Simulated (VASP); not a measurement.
Set up this calculation in VASP 6.6.1, as the native input.

```
Task                   : single point
Functional             : PBE
Dispersion             : D3(BJ)
Potentials or basis    : VASP PAW PBE potentials, release 64 (Ga_d, N)
Cutoff                 : 520 eV
k mesh                 : 9 × 9 × 1
Occupations            : gaussian, width 0.05 eV
Spin                   : no spin polarisation
Dipole correction      : yes
Further INCAR settings : ALGO = Normal; EDIFF = 1e-06; NBANDS = 26; NELMDL = -8
```

The structure of GaN lies in POSCAR:

```
GaN
1.0
    3.2065728684      0.0000000000      0.0000000000
   -1.6032864342      2.7769735631      0.0000000000
    0.0000000000      0.0000000000     17.5000000000
Ga N
2 2
Direct
    0.3333333333      0.6666666667      0.2571428571
    0.6666666667      0.6666666667      0.4571428571
    0.6666666667      0.3333333333      0.2571428571
    1.0000000000      0.3333333333      0.4571428571
```

This cell differs from its parent crystal: layers slid over each other.

One way to write it, as run:

INCAR

```
SYSTEM = GaN
PREC = Accurate
ENCUT = 520
EDIFF = 1E-6
ISMEAR = 0
SIGMA = 0.05
LREAL = .FALSE.
LASPH = .TRUE.
NELM = 120
ALGO = Normal
ISIF = 2
LWAVE = .FALSE.
LCHARG = .FALSE.
LDIPOL = .TRUE.
IDIPOL = 3
DIPOL = 0.5 0.5 0.357
GGA = PE
IVDW = 12
NBANDS = 26
GGA_COMPAT = .FALSE.
NELMDL = -8
```

KPOINTS

```
regular mesh
0
G
  9 9 1
  0 0 0
```

Potentials or basis: VASP PAW PBE potentials, release 64 (Ga_d, N).

Launch:

```bash
$ cat potpaw_PBE.64/Ga_d/POTCAR potpaw_PBE.64/N/POTCAR > POTCAR
$ mpirun -np 1 vasp_std > vasp.out
```

Results of the run:

The largest force is 0.103 eV/Å and the band gap on the k mesh is 1.72 eV (least direct gap 2.14 eV). The dispersion energy per atom is -0.131 eV.

Caveat: the cell differs from its parent crystal (layers slid over each other).

Run time: 3.6 min on 1 thread of Intel Xeon 8481C, with other jobs on the host, peak memory 0.31 GiB.
